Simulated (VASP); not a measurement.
Write the native input for VASP 6.6.1 that does the following.

* Task: single point
* Functional: PBE
* Potentials or basis: VASP PAW PBE potentials, release 64 (Si, N, O)
* Cutoff: 520 eV
* k mesh: 4 × 4 × 4
* Occupations: gaussian, width 0.02 eV
* Spin: no spin polarisation
* Dipole correction: no
* Further INCAR settings: LREAL = Auto; ALGO = Normal; EDIFF = 1e-07; NBANDS = 73

The structure of Si9N8O6 lies in POSCAR:

```
Si9N8O6
1.0
    6.8265440000     -0.0949610000     -0.3225950000
   -0.0870250000      6.8824450000     -0.5107500000
   -0.3183600000     -0.5234160000      6.1811740000
Si N O
9 8 6
Direct
    0.7504088884      0.3976863293      0.6825735233
    0.2092715128      0.4919458356      0.7032678481
    0.0556534627      0.0849848886      0.6548712840
    0.5926443924      0.6281924519      0.9372595149
    0.2655668727      0.4778331136      0.2186047973
    0.5080506175      0.7653067758      0.5454063663
    0.4562901336      0.2020283026      0.4754494782
    0.9035089119      0.6407764929      0.3865929270
    0.8747224579      0.9544410627      0.2021059987
    0.1465523585      0.9485151449      0.8724031763
    0.3435929421      0.5594346253      0.9794750783
    0.7691856667      0.7264252709      0.1384238336
    0.9650105268      0.5313606837      0.6339501500
    0.2494675303      0.2381164562      0.6302802608
    0.3126211156      0.6029303876      0.4981044678
    0.9858132459      0.8973115801      0.4512487366
    0.0985370697      0.9236817744      0.0396254709
    0.0245063065      0.4800635673      0.2068929547
    0.4885114487      0.9605780015      0.4287784254
    0.3713935849      0.2648190524      0.2335054347
    0.5628249584      0.8249881697      0.8079792609
    0.8751223109      0.2015285084      0.7637718799
    0.6678369927      0.6051581296      0.4504354372
```

The input as run:

INCAR

```
SYSTEM = Si9N8O6
PREC     = Accurate       ! precision mode
ENCUT    = 520            ! plane-wave cutoff, eV
EDIFF    = 1E-7           ! SCF threshold, eV
ISMEAR   = 0              ! smearing method
SIGMA    = 0.02           ! smearing width, eV
LREAL    = Auto         
LASPH    = .TRUE.         ! aspherical terms in the spheres
NELM     = 60             ! most SCF steps
ALGO     = Normal         ! electronic algorithm
ISIF     = 2              ! what is computed and relaxed
LWAVE    = .FALSE.        ! write WAVECAR
LCHARG   = .TRUE.         ! write CHGCAR
GGA      = PE             ! functional
LELF     = .TRUE.         ! ELF
LVHAR    = .TRUE.       
NBANDS   = 73             ! bands
```

KPOINTS

```
regular mesh
0
G
  4 4 4
  0 0 0
```

Potentials or basis: VASP PAW PBE potentials, release 64 (Si, N, O).

The run is started by

```console
$ cat potpaw_PBE.64/Si/POTCAR potpaw_PBE.64/N/POTCAR potpaw_PBE.64/O/POTCAR > POTCAR
$ mpirun -np 1 vasp_std > vasp.out
```

It gave:

```
Pressure               : 0.1 GPa
Largest force          : 0.753 eV/Å
Band gap on the k mesh : 0.85 eV (least direct gap 1.04 eV)
```

Caveat: the standard files for N, O and F lose accuracy on very short bonds; the atoms stand as in a frame of molecular dynamics.

Run time: 42 min on 1 thread of Intel Xeon 8259CL, with other jobs on the host, peak memory 0.66 GiB.
